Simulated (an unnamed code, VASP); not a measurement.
**C in VASP and in the unnamed code**

Contents of POSCAR:

```
C
1.0
   -2.4291088834      2.4291088834      2.3926722501
    2.4291088834     -2.4291088834      2.3926722501
    2.4291088834      2.4291088834     -2.3926722501
C
8
Direct
    0.3254551632      0.0000000000      0.0000000000
    0.6745448368      0.6745448368      0.6745448368
    0.0000000000      0.3254551632      0.0000000000
    0.0000000000      0.0000000000      0.3254551632
    0.0000000000      0.6745448368      0.0000000000
    0.3254551632      0.3254551632      0.3254551632
    0.6745448368      0.0000000000      0.0000000000
    0.0000000000      0.0000000000      0.6745448368
```

The input INCAR.step1:

```
PREC     = Accurate       # precision mode
ENCUT    = 520            # plane-wave cutoff, eV
ISMEAR   = 0              # smearing method
SIGMA    = 0.05           # smearing width, eV
LREAL    = False          # projectors in reciprocal space
LASPH    = True           # aspherical terms in the spheres
NELM     = 100            # most SCF steps
NBANDS   = 26             # bands
GGA      = PE             # functional
ALGO     = Normal         # electronic algorithm
EDIFF    = 1E-4           # SCF threshold, eV
LWAVE    = True           # write WAVECAR
LCHARG   = False          # write CHGCAR
```

INCAR.step2

```
PREC     = Accurate       # precision mode
ENCUT    = 520            # plane-wave cutoff, eV
EDIFF    = 1E-6           # SCF threshold, eV
ISMEAR   = 0              # smearing method
SIGMA    = 0.05           # smearing width, eV
LREAL    = False          # projectors in reciprocal space
LASPH    = True           # aspherical terms in the spheres
NELM     = 100            # most SCF steps
ALGO     = Normal         # electronic algorithm
ISIF     = 2              # what is computed and relaxed
LWAVE    = False          # write WAVECAR
LCHARG   = True           # write CHGCAR
METAGGA  = R2SCAN         # meta-GGA
LMIXTAU  = True         
LELF     = True           # ELF
LVHAR    = True         
NBANDS   = 26             # bands
ISTART   = 1
```

Contents of KPOINTS:

```
Automatic mesh
0
Gamma
  8 8 8
```

Input for the unnamed code:

```yaml
crystal:
  lattice:
    - [-2.4291088834, 2.4291088834, 2.3926722501]
    - [2.4291088834, -2.4291088834, 2.3926722501]
    - [2.4291088834, 2.4291088834, -2.3926722501]
  atoms:
    - { symbol: C, position: [0.3254551632, 0.0, 0.0] }
    - { symbol: C, position: [0.6745448368, 0.6745448368, 0.6745448368] }
    - { symbol: C, position: [0.0, 0.3254551632, 0.0] }
    - { symbol: C, position: [0.0, 0.0, 0.3254551632] }
    - { symbol: C, position: [0.0, 0.6745448368, 0.0] }
    - { symbol: C, position: [0.3254551632, 0.3254551632, 0.3254551632] }
    - { symbol: C, position: [0.6745448368, 0.0, 0.0] }
    - { symbol: C, position: [0.0, 0.0, 0.6745448368] }
basis:
  ecutwfc: 500
kpoints:
  mp_grid: { grid: [8, 8, 8] }
hamiltonian:
  xc: r2scan
scf:
  occupations: { method: gaussian, width: 0.05 }
output:
  forces: true
  stress: true
  eigenvalues: true
```

Change from the starting cell: strain +0.000 along x and y, -0.015 along z, atoms carried along.

Alike in both runs: task single point; functional r2SCAN; k mesh 8 × 8 × 8; occupations gaussian, width 0.05 eV; no spin polarisation.

|  | VASP | unnamed code |
| --- | --- | --- |
| version | VASP 6.6.1 | unnamed code |
| potentials or method | VASP PAW PBE potentials, release 64 (C) | scalar-relativistic, plane waves, PAW |
| plane-wave cutoff (eV) | 520 | 500 |
| valence electrons in the cell | 32 | 32 |

```csv
,VASP,unnamed code,unnamed code less VASP
gap on the k mesh at the Fermi level (eV),3.05,3.06,+0.015
least direct gap on the mesh (eV),3.98,4.02,+0.038
pressure (GPa),6.1,5.2,-0.90
"traceless stress, the component that is largest in VASP (GPa)",6.16,6.08,-0.077
rms of the force components (eV/Å),0.205,0.192,-0.0129
```

VASP's potentials were made for PBE, not for r2SCAN. Atom by atom the forces differ by 0.028 eV/Å (rms over components). With one functional, cell and mesh, what is left measures potentials, basis and numerics.

Time and hardware:

- unnamed code: 4.6 s of wall time on 2 threads of an Arm Neoverse V2, started by `dft run input.yaml --threads 2 --pin off --max-ram 5120MiB --backend cpu --events-out ev --progress --plain --runs-dir out`.

Each run was timed once on a shared host, so it is rough. A run may also have computed things that aren't shown. The unnamed code was a development build.
